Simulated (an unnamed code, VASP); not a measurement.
## KTaO3: VASP beside the unnamed code

```xyz
5
Lattice="3.9362 0.0000 0.0000 0.0000 3.9362 0.0000 0.0000 0.0000 3.9362" Properties=species:S:1:pos:R:3 pbc="T T T"
K     0.0000    0.0000    0.0000
Ta    1.9681    1.9681    1.9681
O     0.0000    1.9681    1.9681
O     1.9681    1.9681    0.0000
O     1.9681    0.0000    1.9681
```

Alike in both runs: task single point; functional r2SCAN; k mesh 6 × 6 × 6; occupations gaussian, width 0.05 eV; no spin polarisation.

|  | VASP | unnamed code |
| --- | --- | --- |
| version | VASP 6.6.1 | unnamed code |
| potentials or method | VASP PAW PBE potentials, release 64 (K_sv, Ta_pv, O) | scalar-relativistic, plane waves, PAW |
| plane-wave cutoff (eV) | 520 | 500 |
| valence electrons in the cell | 38 | 40 |

The unnamed code gave:

```
gap on the k mesh at the Fermi level (eV) : 2.73
least direct gap on the mesh (eV)         : 3.35
pressure (GPa)                            : 9.3
```

Task: What did VASP give for the same quantities?

Result: gap on the k mesh at the Fermi level (eV): 2.70; least direct gap on the mesh (eV): 3.33; pressure (GPa): 10.5.

VASP's potentials were made for PBE, not for r2SCAN. VASP's potentials hold 38 valence electrons a cell and the unnamed code's 40, so a difference there can come from the potentials and not from the codes.

Spin-orbit coupling is off throughout.

How long it took:

|  | VASP | unnamed code |
| --- | --- | --- |
| wall time | not given | 1.7 s |
| run on | 1 core | 4 threads |
| processor | Intel Xeon Platinum 8488C (Sapphire Rapids) | Arm Neoverse V1 |
| launch command | `mpirun -np 1 vasp_std > vasp.out` | `dft run input.yaml --threads 4 --pin off --max-ram 7168MiB --backend cpu --events-out ev --progress --plain --runs-dir out` |

Each run was timed once on a host shared with other jobs, which can slow it. A time includes anything else that the run computed. The unnamed code was a development build.
